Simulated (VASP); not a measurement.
Crystal: BiB.

```
CELL_PARAMETERS angstrom
3.63712 0.00000 0.00000
-1.81856 3.14984 0.00000
0.00000 0.00000 6.46060
ATOMIC_POSITIONS crystal
B 0.33333 0.66667 0.00515
B 0.66667 0.33333 0.50515
Bi 0.33333 0.66667 0.36985
Bi 0.66667 0.33333 0.86985
```

This cell differs from its parent crystal: epitaxial xy strain -5.9%.

Base run:

| Item | Value |
| --- | --- |
| Program | VASP 6.6.1 |
| Functional | HSE06 |
| Potentials or basis | VASP PAW PBE potentials, release 64 (B, Bi_d) |
| Cutoff | 520 eV |
| k mesh | 6 × 6 × 4 |
| Occupations | gaussian, width 0.01 eV |
| Spin | no spin polarisation |

Its results: band gap on the k mesh 0.75 eV (least direct gap 0.82 eV); pressure 9.2 GPa; largest force 0.050 eV/Å.

Problem. The run is repeated on the same cell with these changes: functional from HSE06 to r2SCAN; k mesh from 6 × 6 × 4 to 12 × 12 × 4. What comes out?

Solution. Band gap on the k mesh 0.29 eV; pressure 11.2 GPa; largest force 0.007 eV/Å.

Several settings changed at once.

Caveats: the structure was generated, so it needn't be the stable form of BiB; the PAW data sets were made with another functional, which shifts forces and pressure a little; spin-orbit coupling is left out, which moves the levels of the heavy elements; the stress differs along the axes, from -2 to 15 GPa (at least some runs); the stress differs along the axes, from -0 to 17 GPa (at least some runs).

A k mesh can miss the band edges.

Wall-clock times with 4 atoms in the input: r2SCAN single point, 3.4 min on one MPI rank of Intel Xeon Platinum 8488C (Sapphire Rapids); HSE06 single point, 89 min on 4 MPI ranks of Intel Xeon Platinum 8259CL (Skylake/Cascade Lake). Launch command of the longer: `mpirun -np 4 vasp_std > vasp.out`. The times give a sense of scale, and aren't a controlled comparison. The hosts were shared, so the times are rough.
